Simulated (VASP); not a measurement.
# Si16HC16 (a cell with a defect) in VASP: notebook, part 3 of 3

VASP 6.6.1. Earlier steps stand in the parts before.

**4. Single point, PBE**

INCAR reads:

```
ALGO = Normal
EDIFF = 1E-6
ENCUT = 520
GGA = PE
GGA_COMPAT = F
ISIF = 2
ISMEAR = -1
LASPH = T
LCHARG = F
LREAL = Auto
LWAVE = F
NBANDS = 86
NELECT = 128.0
NELM = 120
PREC = Accurate
SIGMA = 0.01
```

KPOINTS reads:

```
Automatic mesh
0
Gamma
  1 1 1
  0.25 0.25 0.25
```

POSCAR reads:

```
Si16HC16
1.0
   -4.3797050000      4.3797050000     -4.3797050000
    4.3797050000      4.3797050000      4.3797050000
    4.3797050000     -4.3797050000     -4.3797050000
Si C H
16 16 1
Direct
    0.0044157084     -0.0008591903      0.7464209347
    0.0044287229      0.2464815553      0.4991199179
    0.0094378503      0.4868867880      0.2556038592
    0.0097313632      0.7557751036     -0.0134304708
    0.2593554817      0.0001711302      0.4999756833
    0.2563110986      0.2483347623      0.2481582664
    0.2530371338      0.4972555229     -0.0027361432
    0.2562617802      0.7481390870      0.7481495900
    0.5052288910     -0.0003234236      0.2481717376
    0.5035872279      0.2473479378     -0.0026662755
    0.5035936210      0.4974508557      0.7473636923
    0.5051057092      0.7481637462      0.4995954065
    0.7534442388     -0.0033845887     -0.0027686796
    0.7551611353      0.2473324117      0.7473478237
    0.7534590800      0.4972296079      0.4965684903
    0.7456823005      0.7506715635      0.2507848131
    0.0055284545      0.0017002287     -0.0026117056
    0.0042384133      0.2479608786      0.7479482066
    0.0054825610      0.4973339529      0.5016472571
   -0.0059811106      0.7402463180      0.2406269372
    0.2526774064     -0.0044593186      0.7439692856
    0.2527669101      0.2441860810      0.4955654548
    0.2563460324      0.4985771873      0.2493186185
    0.2564776623      0.7493818648     -0.0014516959
    0.5035939635     -0.0032091202      0.4967268343
    0.5044272388      0.2478940933      0.2470809107
    0.5034552555      0.4980218987     -0.0019938558
    0.5044281521      0.7471463261      0.7478754848
    0.7543371072     -0.0005746962      0.2484813475
    0.7556836591      0.2484021184     -0.0005999263
    0.7557568375      0.4994866093      0.7484545192
    0.7542622163      0.7484868273      0.4994972264
   -0.1266266792      0.5866384836      0.0849326610
```

Potentials or basis: VASP PAW PBE potentials, release 64 (Si, C, H).

Launch:

```console
cat potpaw_PBE.64/Si/POTCAR potpaw_PBE.64/C/POTCAR potpaw_PBE.64/H/POTCAR > POTCAR
mpirun -np 1 vasp_std > vasp.out
```

OUTCAR:

```text
EDIFF = 1E-6
   ENCUT = 520
   GGA = PE
   ISIF = 2
   ISMEAR = -1
   LASPH = T
   LREAL = Auto
   NELECT = 128.0
   NELM = 120
   PREC = Accurate

 ion  position               nearest neighbor table
   1  0.004  0.999  0.746-  18 1.88  32 1.89  17 1.89  21 1.90   4 3.00   2 3.06  16 3.07  14 3.08
                             7 3.09  10 3.09  12 3.09   5 3.11   6 3.11  13 3.11  15 3.11   8 3.11
   2  0.004  0.246  0.499-  18 1.88  29 1.89  19 1.89  22 1.90   3 3.00   1 3.06  16 3.07  14 3.08
                             7 3.09  11 3.09   9 3.09   5 3.10   8 3.11  15 3.11  13 3.11   6 3.11
   3  0.009  0.487  0.256-  19 1.85  23 1.86  30 1.90  33 1.90  20 2.00   2 3.00   6 3.01  13 3.04
                             8 3.05  12 3.07  15 3.08   7 3.11  10 3.14
   4  0.010  0.756  0.987-  17 1.85  24 1.86  33 1.88  31 1.90  20 2.01   1 3.00   8 3.00  15 3.04
                             6 3.05   9 3.07  13 3.08   7 3.11  11 3.14
   5  0.259  0.000  0.500-  25 1.87  22 1.88  21 1.88  20 1.98  14 3.07  11 3.08  10 3.08   9 3.08
                            12 3.08   6 3.10   8 3.10   2 3.10   1 3.11
   6  0.256  0.248  0.248-  26 1.89  17 1.89  23 1.90  22 1.90   3 3.01   4 3.05  15 3.08   9 3.08
                            10 3.09  11 3.09   7 3.10  12 3.10   5 3.10   1 3.11   2 3.11  13 3.11
   7  0.253  0.497  0.997-  18 1.89  27 1.90  23 1.90  24 1.90  16 3.05  14 3.08   1 3.09   2 3.09
                             6 3.10   8 3.10  11 3.10  10 3.10   4 3.11  12 3.11   3 3.11   9 3.11
   8  0.256  0.748  0.748-  28 1.89  19 1.89  24 1.90  21 1.90   4 3.00   3 3.05  13 3.08  12 3.08
                            11 3.08  10 3.09   7 3.10   9 3.10   5 3.10   2 3.11  15 3.11   1 3.11
   9  0.505  1.000  0.248-  26 1.89  29 1.89  24 1.89  25 1.90  16 3.03   4 3.07  15 3.08   6 3.08
                             5 3.08  10 3.09  13 3.09  14 3.09   2 3.09   8 3.10   7 3.11  12 3.12
  10  0.504  0.247  0.997-  26 1.89  27 1.90  30 1.90  21 1.91   5 3.08   6 3.09   9 3.09   1 3.09
                             8 3.09  15 3.09  11 3.10   7 3.10  13 3.10  14 3.11  16 3.12   3 3.14
  11  0.504  0.497  0.747-  28 1.89  27 1.90  31 1.91  22 1.91   5 3.08   8 3.08  12 3.09  13 3.09
                             2 3.09   6 3.09  10 3.10   7 3.10  15 3.10  14 3.11  16 3.12   4 3.14
  12  0.505  0.748  0.500-  28 1.89  32 1.89  23 1.89  25 1.90  16 3.03   3 3.07   8 3.08  13 3.08
                             5 3.08  11 3.09  14 3.09  15 3.09   1 3.09   6 3.10   7 3.11   9 3.12
  13  0.753  0.997  0.997-  28 1.89  29 1.90  30 1.90  17 1.90   3 3.04   8 3.08   4 3.08  12 3.08
                            11 3.09   9 3.09  16 3.09  10 3.10  14 3.10   1 3.11   2 3.11   6 3.11
  14  0.755  0.247  0.747-  18 1.89  25 1.90  30 1.91  31 1.91   5 3.07   1 3.08   2 3.08   7 3.08
                            12 3.09   9 3.09  13 3.10  15 3.10  10 3.11  11 3.11
  15  0.753  0.497  0.497-  26 1.89  32 1.90  19 1.90  31 1.90   4 3.04   6 3.08   3 3.08   9 3.08
                            10 3.09  12 3.09  16 3.09  11 3.10  14 3.10   2 3.11   1 3.11   8 3.11
  16  0.746  0.751  0.251-  32 1.87  29 1.87  27 1.89  20 1.94  12 3.03   9 3.03   7 3.05   1 3.07
                             2 3.07  15 3.09  13 3.09  10 3.12  11 3.12
  17  0.006  0.002  0.997-   4 1.85   6 1.89   1 1.89  13 1.90
  18  0.004  0.248  0.748-   1 1.88   2 1.88  14 1.89   7 1.89
  19  0.005  0.497  0.502-   3 1.85   8 1.89   2 1.89  15 1.90
  20  0.994  0.740  0.241-  33 1.11  16 1.94   5 1.98   3 2.00   4 2.01
  21  0.253  0.996  0.744-   5 1.88   8 1.90   1 1.90  10 1.91
  22  0.253  0.244  0.496-   5 1.88   6 1.90   2 1.90  11 1.91
  23  0.256  0.499  0.249-   3 1.86  12 1.89   6 1.90   7 1.90
  24  0.256  0.749  0.999-   4 1.86   9 1.89   8 1.90   7 1.90
  25  0.504  0.997  0.497-   5 1.87   9 1.90  12 1.90  14 1.90
  26  0.504  0.248  0.247-   6 1.89   9 1.89  15 1.89  10 1.89
  27  0.503  0.498  0.998-  16 1.89   7 1.90  10 1.90  11 1.90
  28  0.504  0.747  0.748-   8 1.89  12 1.89  11 1.89  13 1.89
  29  0.754  0.999  0.248-  16 1.87   9 1.89   2 1.89  13 1.90
  30  0.756  0.248  0.999-   3 1.90  13 1.90  10 1.90  14 1.91
  31  0.756  0.499  0.748-   4 1.90  15 1.90  11 1.91  14 1.91
  32  0.754  0.748  0.499-  16 1.87  12 1.89   1 1.89  15 1.90
  33  0.873  0.587  0.085-  20 1.11   4 1.88   3 1.90

  LATTYP: Found a body centered cubic cell.
 ALAT       =     8.7594100000

[... 164 lines left out ...]
   ISPIN  =      1    spin polarized calculation?
   LNONCOLLINEAR =      F non collinear calculations
   LSORBIT =      F    spin-orbit coupling
   LASPH  =      T    aspherical Exc in radial PAW
   ENCUT  =  520.0 eV  38.22 Ry    6.18 a.u.  14.10 14.10 14.10*2*pi/ulx,y,z
   NELM   =    120;   NELMIN=  2; NELMDL= -5     # of ELM steps
   EDIFF  = 0.1E-05   stopping-criterion for ELM
   LREAL  =      T    real-space projection
   EDIFFG = 0.1E-04   stopping-criterion for IOM
   NSW    =      0    number of steps for IOM
   IBRION =     -1    ionic relax: 0-MD 1-quasi-New 2-CG
   NFREE  =      0    steps in history (QN), initial steepest desc. (CG)
   ISIF   =      2    stress and relaxation
   ISYM   =      2    0-nonsym 1-usesym 2-fastsym
   POTIM  = 0.5000    time-step for ionic-motion
   TEBEG  =    0.0;   TEEND  =   0.0 temperature during run
   PSTRESS=    0.0 pullay stress
   NELECT =     128.0000    total number of electrons
   NUPDOWN=      -1.0000    fix difference up-down
   EMIN   =  10.00;   EMAX   =-10.00  energy-range for DOS
   EFERMI =   0.00;   METHOD = LEGACY
   ISMEAR =    -1;   SIGMA  =   0.01  broadening in eV -4-tet -1-fermi 0-gaus
   EFERMI_NEDOS =   21; number of points for ismear=-14 and -15
   IALGO  =     38    algorithm
   IMIX   =      4    mixing-type and parameters
     AMIX     =   0.40;   BMIX     =  1.00
     AMIX_MAG =   1.60;   BMIX_MAG =  1.00
  volume/ion in A,a.u.               =      10.18        68.72
  Fermi-wavevector in a.u.,A,eV,Ry     =   1.186716  2.242567 19.161000  1.408294
  Thomas-Fermi vector in A             =   2.322882
   LORBIT       =      0    0 simple, 1 ext, 2 COOP (PROOUT), +10 PAW based schemes
   GGA     = PE    functional components
   LHFCALC =     F    Hartree Fock is set to
   AEXX    =    0.0000 exact exchange contribution
   IVDW    =     0    specifies the selected vdW correction
   LEPSILON=     F    determine dielectric tensor
   LRPA    =     F    only Hartree local field effects (RPA)
 non-spin polarized calculation
  energy-cutoff  :      520.00
  volume of cell :      336.04
 maximum number of plane-waves:      9024
 NGX is ok and might be reduce to    56

 number of electron     128.0000000 magnetization

 Free energy of the ion-electron system (eV)
  ---------------------------------------------------
  ext. energy  EPLUGINS =         0.00000000
  ---------------------------------------------------
  free energy    TOTEN  =      -249.59273101 eV

  energy without entropy =     -249.59273101  energy(sigma->0) =     -249.59273101

 E-fermi :   7.7428     XC(G=0): -11.2723

 val. band max:        7.4589825269   @ k =   0.2500   0.2500   0.2500
 cond. band min:      10.9529888560   @ k =   0.2500   0.2500   0.2500
 fundamental gap:      3.4940063291
 Fermi energy:         7.7428047276

 k-point     1 :       0.2500    0.2500    0.2500
  band No.  band energies     occupation
      1      -6.8960      2.00000
      2      -6.0941      2.00000
      3      -6.0740      2.00000
      4      -6.0609      2.00000
      5      -4.5483      2.00000
      6      -3.4590      2.00000
[... 68 lines left out ...]
     75      11.7771      0.00000
     76      11.8133      0.00000
 [bands above 76 left out]

------------------------ aborting loop because EDIFF is reached ----------------------------------------

  FORCE on cell =-STRESS in cart. coord.  units (eV):
  Direction    XX          YY          ZZ          XY          YZ          ZX
  --------------------------------------------------------------------------------------
  -------------------------------------------------------------------------------------
  Total       -8.2683751     -6.9790990     -7.0483623     -1.8582040      2.1602021      1.8482968
  in kB      -39.4217758    -33.2747936    -33.6050257     -8.8595041     10.2993638      8.8122687
  external PRESSURE =     -35.4338650 kB  Pullay stress =       0.0000000 kB

 VOLUME and BASIS-vectors are now :
 -----------------------------------------------------------------------------
  energy-cutoff  :      520.00
  volume of cell :      336.04
      direct lattice vectors                 reciprocal lattice vectors
    -4.379705000  4.379705000 -4.379705000     0.000000000  0.114162940 -0.114162940
     4.379705000  4.379705000  4.379705000     0.114162940  0.114162940  0.000000000
     4.379705000 -4.379705000 -4.379705000     0.114162940  0.000000000 -0.114162940

 POSITION                                       TOTAL-FORCE (eV/Angst)
 -----------------------------------------------------------------------------------
      7.62571      1.12618      1.08750         0.000364     -0.000110     -0.003548
      3.24612     -1.08709     -1.12588         0.000750      0.003830      0.000105
      3.21055      1.05429      0.97162        -0.006442     -0.001222      0.002711
      7.58833     -0.96819     -1.05343        -0.006392     -0.005327      0.000913
      1.05459     -1.05310     -3.32490        -0.000663      0.005903     -0.007100
      1.05193      1.12334     -1.12179        -0.000177      0.001421     -0.000163
[... 25 lines left out ...]
      2.16236      4.39395     -2.21295         0.005773     -0.004052      0.007463
     -0.88383      6.02244     -1.62779        -0.031513     -0.018464      0.018351
 -----------------------------------------------------------------------------------
    total drift:                                0.084898     -0.051262      0.050630

  FREE ENERGIE OF THE ION-ELECTRON SYSTEM (eV)
  ---------------------------------------------------
  free  energy   TOTEN  =      -249.5927310119 eV

  energy  without entropy=     -249.5927310119  energy(sigma->0) =     -249.59273101
```

It took 1.9 min on 1 thread of Intel Xeon 8481C, shared host; peak memory 0.4 GiB.

Results:

| Quantity | Value |
| --- | --- |
| Free energy | -249.5927 eV |
| Largest force | 0.042 eV/Å |

Forces in eV/Å, atoms in the order of the input:
```
Si   0.000  0.000 -0.004
Si   0.001  0.004  0.000
Si  -0.006 -0.001  0.003
Si  -0.006 -0.005  0.001
Si  -0.001  0.006 -0.007
Si   0.000  0.001  0.000
Si   0.003  0.001 -0.001
Si  -0.001  0.001 -0.001
Si  -0.002  0.002 -0.004
Si   0.000  0.002 -0.002
Si   0.000  0.003 -0.002
Si  -0.001  0.004 -0.003
Si  -0.004  0.001 -0.005
Si   0.001  0.003 -0.002
Si  -0.004  0.006 -0.002
Si  -0.005  0.000  0.000
C    0.003 -0.001  0.002
C    0.001 -0.003  0.002
C    0.002 -0.001  0.001
C    0.029  0.023 -0.021
C   -0.002  0.000 -0.006
C   -0.001  0.005  0.001
C   -0.003  0.002  0.001
C   -0.003 -0.001 -0.002
C    0.002 -0.002  0.001
C    0.005 -0.006  0.000
C    0.004 -0.004  0.004
C    0.004 -0.002  0.005
C    0.005 -0.007  0.005
C    0.002 -0.004  0.005
C    0.002 -0.004  0.004
C    0.006 -0.004  0.007
H   -0.032 -0.018  0.018
```

Levels at points of the mesh, in eV from the Fermi level:
| k point | band 61 | band 62 | band 63 | band 64 | band 65 | band 66 | band 67 | band 68 |
| --- | --- | --- | --- | --- | --- | --- | --- | --- |
| (0.25, 0.25, 0.25) | -0.32 | -0.31 | -0.29 | -0.28 | 3.21 | 3.74 | 3.84 | 3.92 |

Caveat: the k points lie up to 1.01 Å⁻¹ apart, too coarse for converged energies, forces and pressures; the cell carries a net charge on a neutralising background, which shifts energy and pressure; the cell is charged against a uniform background, so pressure and absolute levels hang on convention.
